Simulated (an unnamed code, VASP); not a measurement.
**EuS: VASP beside the unnamed code**

```
Eu S
1.0
     0.00000    2.97850    2.97850
     2.97850    0.00000    2.97850
     2.97850    2.97850    0.00000
Eu S
1 1
Direct
  0.00000 0.00000 0.00000
  0.50000 0.50000 0.50000
```

Alike in both runs: functional LDA; k mesh 6 × 6 × 6; occupations fermi-dirac, width 0.05 eV; non-collinear spin, spin-orbit coupling.

```csv
,VASP,unnamed code
version,VASP 6.6.1,unnamed code
potentials or method,"VASP PAW PBE potentials, release 64 (Eu, S), cutoff 600 eV","all-electron LAPW, relativistic spinors"
task,single point,band structure
```

|  | VASP | unnamed code | unnamed code less VASP |
| --- | --- | --- | --- |
| pressure (GPa) | -7.7 | -7.6 | +0.11 |
| traceless stress, the component that is largest in VASP (GPa) | 0.05 | 0.05 | +0.003 |
| net moment per atom (μB) | 3.44 | 3.45 | +0.006 |

VASP's potentials were made for PBE, not for LDA. LDA's correlation is that of Perdew and Zunger in VASP and of Perdew and Wang (1992) in the unnamed code. The unnamed code ran all-electron here, and VASP with PAW potentials.

Noted on the unnamed code's run: the k mesh is thin for a metal, which can move the energy by tens of meV per atom; the magnetic state may not be the lowest; the open f shell may have settled in a state that isn't the lowest.

Run times:

|  | VASP | unnamed code |
| --- | --- | --- |
| wall time | not given | 141 s |
| run on | 1 core | 2 threads |
| processor | Intel Xeon Platinum 8259CL (Skylake/Cascade Lake) | Arm Neoverse V1 |
| launch command | `mpirun -np 1 vasp_ncl > vasp.out` | `dft run input.yaml --threads 2 --pin off --max-ram 6144MiB --backend cpu --events-out ev --progress --plain --runs-dir out` |

Each run was timed once on a host shared with other jobs, which can slow it. A time includes anything else that the run computed. The unnamed code was a development build.
